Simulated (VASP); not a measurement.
# Si4IrPd (P4/mmm) in VASP: a series of runs, part 2 of 2

VASP 6.6.1. The steps go on from the part before.

## Step 3: Single point, PBE

This run uses another cell than the first one, of 24.03 Å³/atom.

Input file INCAR:

```
PREC     = Accurate       # precision mode
ENCUT    = 500            # plane-wave cutoff, eV
EDIFF    = 1E-6           # SCF threshold, eV
ISMEAR   = 0              # smearing method
SIGMA    = 0.2            # smearing width, eV
LREAL    = False          # projectors in reciprocal space
LASPH    = True           # aspherical terms in the spheres
NELM     = 120            # most SCF steps
ALGO     = Normal         # electronic algorithm
ISIF     = 2              # what is computed and relaxed
LWAVE    = False          # write WAVECAR
LCHARG   = False          # write CHGCAR
GGA      = PE             # functional
NBANDS   = 26             # bands
GGA_COMPAT= False
```

Input file KPOINTS:

```
Automatic mesh
0
Gamma
  4 4 3
```

Input file POSCAR:

```
Si4IrPd
1.0
    5.3879581664      0.0000000000      0.0000000000
    0.0000000000      5.3879581664      0.0000000000
    0.0000000000      0.0000000000      4.9675932404
Si Pd Ir
4 1 1
Direct
    0.2991578282      0.0000000000      0.0000000000
    0.7008421718      0.0000000000      0.0000000000
    0.0000000000      0.2991578282      0.0000000000
    0.0000000000      0.7008421718      0.0000000000
    0.5000000000      0.5000000000      0.5000000000
    0.5000000000      0.5000000000      0.0000000000
```

Potentials or basis: VASP PAW PBE potentials, release 64 (Si, Pd, Ir).

Launch:

```console
cat potpaw_PBE.64/Si/POTCAR potpaw_PBE.64/Pd/POTCAR potpaw_PBE.64/Ir/POTCAR > POTCAR
mpirun -np 1 vasp_std > vasp.out
```

OUTCAR:

```text
PREC = Accurate
   ENCUT = 500
   EDIFF = 1E-6
   ISMEAR = 0
   LREAL = False
   LASPH = True
   NELM = 120
   ISIF = 2
   GGA = PE

 ion  position               nearest neighbor table
   1  0.299  0.000  0.000-   2 2.16   3 2.28   4 2.28   6 2.90   6 2.90
   2  0.701  0.000  0.000-   1 2.16   3 2.28   4 2.28   6 2.90   6 2.90
   3  0.000  0.299  0.000-   4 2.16   2 2.28   1 2.28   6 2.90   6 2.90
   4  0.000  0.701  0.000-   3 2.16   2 2.28   1 2.28   6 2.90   6 2.90
   5  0.500  0.500  0.500-   6 2.48   6 2.48
   6  0.500  0.500  0.000-   5 2.48   5 2.48   3 2.90   4 2.90   1 2.90   2 2.90   1 2.90   2 2.90
                             3 2.90   4 2.90

  LATTYP: Found a simple tetragonal cell.
 ALAT       =     5.3879581664
 C/A-ratio  =     0.9219806626

  Lattice vectors:

 A1 = (   5.3879581664,   0.0000000000,   0.0000000000)
 A2 = (   0.0000000000,   5.3879581664,   0.0000000000)
 A3 = (   0.0000000000,   0.0000000000,   4.9675932404)

Analysis of symmetry for initial positions (statically):
=====================================================================
 Subroutine PRICEL returns:
 Original cell was already a primitive cell.

 Routine SETGRP: Setting up the symmetry group for a
 simple tetragonal supercell.

 Subroutine GETGRP returns: Found 16 space group operations
 (whereof 16 operations were pure point group operations)
 out of a pool of 16 trial point group operations.

The static configuration has the point symmetry D_4h.

Analysis of symmetry for dynamics (positions and initial velocities):
=====================================================================
 Subroutine PRICEL returns:
 Original cell was already a primitive cell.

 Routine SETGRP: Setting up the symmetry group for a
 simple tetragonal supercell.

 Subroutine GETGRP returns: Found 16 space group operations
 (whereof 16 operations were pure point group operations)
 out of a pool of 16 trial point group operations.

The dynamic configuration has the point symmetry D_4h.

[... 115 lines left out ...]
  Fermi-wavevector in a.u.,A,eV,Ry     =   1.021173  1.929737 14.188080  1.042794
  Thomas-Fermi vector in A             =   2.154783
   LORBIT       =      0    0 simple, 1 ext, 2 COOP (PROOUT), +10 PAW based schemes
   GGA     = PE    functional components
   LHFCALC =     F    Hartree Fock is set to
   AEXX    =    0.0000 exact exchange contribution
   IVDW    =     0    specifies the selected vdW correction
   LEPSILON=     F    determine dielectric tensor
   LRPA    =     F    only Hartree local field effects (RPA)
 non-spin polarized calculation
 Gauss-broadening in eV      SIGMA  =   0.20
  energy-cutoff  :      500.00
  volume of cell :      144.21
 maximum number of plane-waves:      3680
 NGX is ok and might be reduce to    40

 number of electron      35.0000002 magnetization

 Free energy of the ion-electron system (eV)
  ---------------------------------------------------
  ext. energy  EPLUGINS =         0.00000000
  ---------------------------------------------------
  free energy    TOTEN  =       -29.31271172 eV

  energy without entropy =      -29.22486354  energy(sigma->0) =      -29.26878763

 E-fermi :   4.0027     XC(G=0):  -9.0619

 val. band max:        3.9200650008   @ k =   0.2500   0.0000   0.0000
 cond. band min:       4.0410481787   @ k =   0.5000   0.5000   0.3333
 fundamental gap:      0.1209831779
 Fermi energy:         4.0027492173

 k-point     1 :       0.0000    0.0000    0.0000
  band No.  band energies     occupation
      1      -7.7789      2.00000
      2      -4.0705      2.00000
      3      -2.4911      2.00000
      4      -2.4911      2.00000
      5      -1.7636      2.00000
      6      -0.8821      2.00000
[... 337 lines left out ...]
     25       8.8507      0.00000
     26       9.4409      0.00000

------------------------ aborting loop because EDIFF is reached ----------------------------------------

  FORCE on cell =-STRESS in cart. coord.  units (eV):
  Direction    XX          YY          ZZ          XY          YZ          ZX
  --------------------------------------------------------------------------------------
  -------------------------------------------------------------------------------------
  Total       -0.2386509     -0.2386509     -0.2560448      0.0000000     -0.0000000      0.0000000
  in kB       -2.6514245     -2.6514245     -2.8446712      0.0000000     -0.0000000      0.0000000
  external PRESSURE =      -2.7158401 kB  Pullay stress =       0.0000000 kB

 VOLUME and BASIS-vectors are now :
 -----------------------------------------------------------------------------
  energy-cutoff  :      500.00
  volume of cell :      144.21
      direct lattice vectors                 reciprocal lattice vectors
     5.387958166  0.000000000  0.000000000     0.185599065  0.000000000  0.000000000
     0.000000000  5.387958166  0.000000000     0.000000000  0.185599065  0.000000000
     0.000000000  0.000000000  4.967593240     0.000000000  0.000000000  0.201304727

 POSITION                                       TOTAL-FORCE (eV/Angst)
 -----------------------------------------------------------------------------------
      1.61185      0.00000      0.00000        -0.004682      0.000000      0.000000
      3.77611      0.00000      0.00000         0.004682      0.000000      0.000000
      0.00000      1.61185      0.00000         0.000000     -0.004682      0.000000
      0.00000      3.77611      0.00000         0.000000      0.004682     -0.000000
      2.69398      2.69398      2.48380         0.000000      0.000000      0.000000
      2.69398      2.69398      0.00000         0.000000      0.000000      0.000000
 -----------------------------------------------------------------------------------
    total drift:                               -0.000000      0.000000      0.000000

  FREE ENERGIE OF THE ION-ELECTRON SYSTEM (eV)
  ---------------------------------------------------
  free  energy   TOTEN  =       -29.3127117236 eV

  energy  without entropy=      -29.2248635380  energy(sigma->0) =      -29.26878763
```

stdout:

```text
POSCAR found type information on POSCAR SiPdIr
 POSCAR found :  3 types and       6 ions
 scaLAPACK will be used
 LDA part: xc-table for (Slater+PW92), standard interpolation
 POSCAR, INCAR and KPOINTS ok, starting setup
 FFT: planning ... GRIDC
 FFT: planning ... GRID_SOFT
 FFT: planning ... GRID
 WAVECAR not read
 entering main loop
```

It took 49 s on 1 thread of Intel Xeon 8481C, shared host; peak memory 0.24 GiB.

Results:

```yaml
Free_energy: -29.3127 eV
Pressure: -0.3 GPa
Largest_force: 0.005 eV/Å
Band_gap_on_the_k_mesh: zero (an odd number of electrons rules out a gap without spin polarisation)
```

Forces in eV/Å, atoms in the order of the input:
```
Si  -0.005  0.000  0.000
Si   0.005  0.000  0.000
Si   0.000 -0.005  0.000
Si   0.000  0.005  0.000
Pd   0.000  0.000  0.000
Ir   0.000  0.000  0.000
```

Caveat: the k points lie up to 0.42 Å⁻¹ apart, too coarse for converged energies and pressures of a metal; spin-orbit coupling is left out, which moves the levels of the heavy elements; an odd number of electrons without spin polarisation forces a metal; a magnetic or distorted state may lie lower.

## Step 4: Single point, PBE

This run uses another cell than the first one, of 15.90 Å³/atom.

Input file INCAR:

```
ALGO = Normal
EDIFF = 1E-6
ENCUT = 500
GGA = PE
GGA_COMPAT = F
ISIF = 2
ISMEAR = 0
LASPH = T
LCHARG = F
LREAL = F
LWAVE = F
NBANDS = 26
NELM = 120
PREC = Accurate
SIGMA = 0.1
```

Input file KPOINTS:

```
k-points
0
Gamma
  4 4 4
```

Input file POSCAR:

```
Si4IrPd
1.0
    4.1248990696      0.0000000000      0.0000000000
    0.0000000000      4.1248990696      0.0000000000
    0.0000000000      0.0000000000      5.6061405638
Si Pd Ir
4 1 1
Direct
    0.0000000000      0.5000000000      0.7534149436
    0.5000000000      0.0000000000      0.7534149436
    0.0000000000      0.5000000000      0.2465850564
    0.5000000000      0.0000000000      0.2465850564
    0.5000000000      0.5000000000      0.5000000000
    0.0000000000      0.0000000000      0.0000000000
```

Launch:

```console
cat potpaw_PBE.64/Si/POTCAR potpaw_PBE.64/Pd/POTCAR potpaw_PBE.64/Ir/POTCAR > POTCAR
mpirun -np 1 vasp_std > vasp.out
```

It took 42 s on 1 thread of Intel Xeon 8481C, shared host; peak memory 0.21 GiB.

The run converged. Its results:

```
Free energy            : -38.0347 eV
Pressure               : -0.3 GPa
Largest force          : 0.071 eV/Å
Band gap on the k mesh : zero (an odd number of electrons rules out a gap without spin polarisation)
```

Forces in eV/Å, atoms in the order of the input:
```
Si   0.000  0.000 -0.071
Si   0.000  0.000 -0.071
Si   0.000  0.000  0.071
Si   0.000  0.000  0.071
Pd   0.000  0.000  0.000
Ir   0.000  0.000  0.000
```

Stress tensor (GPa, compression positive):
```
-0.41  0.00  0.00
 0.00 -0.41  0.00
 0.00  0.00 -0.17
```

Levels at points of the mesh, in eV from the Fermi level:
```
           k point  band 14  band 15  band 16  band 17  band 18  band 19  band 20  band 21  band 22  band 23
(0.00, 0.00, 0.00)    -3.02    -3.00    -2.07     0.47     2.94     2.98     2.98     3.55     3.56     3.65
(0.50, 0.00, 0.00)    -2.83    -2.68    -1.58    -0.73     0.05     1.08     2.45     2.50     2.61     3.24
(0.50, 0.50, 0.00)    -3.82    -3.45    -3.35    -2.86    -2.73     1.13     1.13     2.97     3.57     6.75
(0.00, 0.00, 0.50)    -1.34    -0.85    -0.74    -0.73    -0.47    -0.47     0.48     2.88     3.42     4.20
(0.50, 0.00, 0.50)    -3.17    -1.04    -1.00    -0.99    -0.72     0.97     1.13     2.45     2.65     3.43
(0.50, 0.50, 0.50)    -3.40    -3.40    -2.87    -2.29    -1.00     2.33     2.33     3.67     3.67     5.77
```

Caveat: the k points lie up to 0.38 Å⁻¹ apart, too coarse for converged energies and pressures of a metal; spin-orbit coupling is left out, which moves the levels of the heavy elements; an odd number of electrons without spin polarisation forces a metal; a magnetic or distorted state may lie lower.

## Step 5: The runs side by side

| cell | k mesh | smearing | gap on the mesh (eV) | pressure (GPa) | largest force (eV/Å) |
| --- | --- | --- | --- | --- | --- |
| a = 3.966, b = 3.966, c = 5.321 Å, 6 atoms, atomic positions A | 8 × 8 × 6 | gaussian 0.1 eV | none | 26.6 | 0.02 |
| a = 5.388, b = 5.388, c = 4.968 Å, 6 atoms, atomic positions B | 4 × 4 × 3 | gaussian 0.2 eV | none | -0.3 | - |
| a = 4.125, b = 4.125, c = 5.606 Å, 6 atoms, atomic positions C | 4 × 4 × 4 | gaussian 0.1 eV | none | -0.3 | 0.07 |

Alike in all rows: task single point; level PBE; potentials or basis VASP PAW PBE potentials, release 64 (Si, Pd, Ir); no spin polarisation; cutoff (eV) 500.

Caveats: some runs use coarse meshes; spin-orbit coupling is left out, which moves the levels of the heavy elements; an odd number of electrons without spin polarisation forces a metal; a magnetic or distorted state may lie lower; the cell stands under pressure (at least some runs).

Total energies depend on the potentials used, so only differences within one code and one set of settings carry meaning.

The gap in the log of VASP goes by the Fermi energy; the results here count the filled bands.